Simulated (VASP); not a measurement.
A run of VASP 6.6.1:

Contents of POSCAR:

```
YIn
1.0
    3.8327163400      0.0000000000      0.0000000000
    0.0000000000      3.8327163400      0.0000000000
    0.0000000000      0.0000000000      3.8327163400
Y In
1 1
Direct
    0.5000000000      0.5000000000      0.5000000000
    0.0000000000      0.0000000000      0.0000000000
```

Contents of INCAR.step1:

```
PREC     = Accurate       # precision mode
ENCUT    = 520            # plane-wave cutoff, eV
ISMEAR   = -1             # smearing method
SIGMA    = 0.1            # smearing width, eV
LREAL    = False          # projectors in reciprocal space
LASPH    = True           # aspherical terms in the spheres
NELM     = 60             # most SCF steps
GGA      = PE             # functional
ALGO     = Normal         # electronic algorithm
EDIFF    = 1E-4           # SCF threshold, eV
LWAVE    = True           # write WAVECAR
LCHARG   = False          # write CHGCAR
```

The input INCAR.step2:

```
PREC     = Accurate       # precision mode
ENCUT    = 520            # plane-wave cutoff, eV
EDIFF    = 1E-6           # SCF threshold, eV
ISMEAR   = -1             # smearing method
SIGMA    = 0.1            # smearing width, eV
LREAL    = False          # projectors in reciprocal space
LASPH    = True           # aspherical terms in the spheres
NELM     = 60             # most SCF steps
ALGO     = Normal         # electronic algorithm
ISIF     = 2              # what is computed and relaxed
LWAVE    = False          # write WAVECAR
LCHARG   = False          # write CHGCAR
METAGGA  = R2SCAN         # meta-GGA
LMIXTAU  = True         
IBRION   = 2              # ionic algorithm
NSW      = 50             # ionic steps
EDIFFG   = -0.01          # ionic threshold
ISTART   = 1
```

KPOINTS

```
regular mesh
0
Gamma
  9 9 9
```

Potentials or basis: VASP PAW PBE potentials, release 64 (Y_sv, In_d).

Command:

```bash
$ cat potpaw_PBE.64/Y_sv/POTCAR potpaw_PBE.64/In_d/POTCAR > POTCAR
$ cp INCAR.step1 INCAR
$ mpirun -np 1 vasp_std > vasp.out
$ cp INCAR.step2 INCAR
$ mpirun -np 1 vasp_std > vasp.out
```

Hardware: 1 thread of Intel(R) Xeon(R) Platinum 8124M CPU @ 3.00GHz (Skylake/Cascade Lake) (shared host).

Task: Estimate the wall time of this run.

Result: Run time: 100 s on 1 thread of Intel(R) Xeon(R) Platinum 8124M CPU @ 3.00GHz (Skylake/Cascade Lake), with other jobs on the host, peak memory 0.2 GiB. Counts: k points 35, ion steps 1.
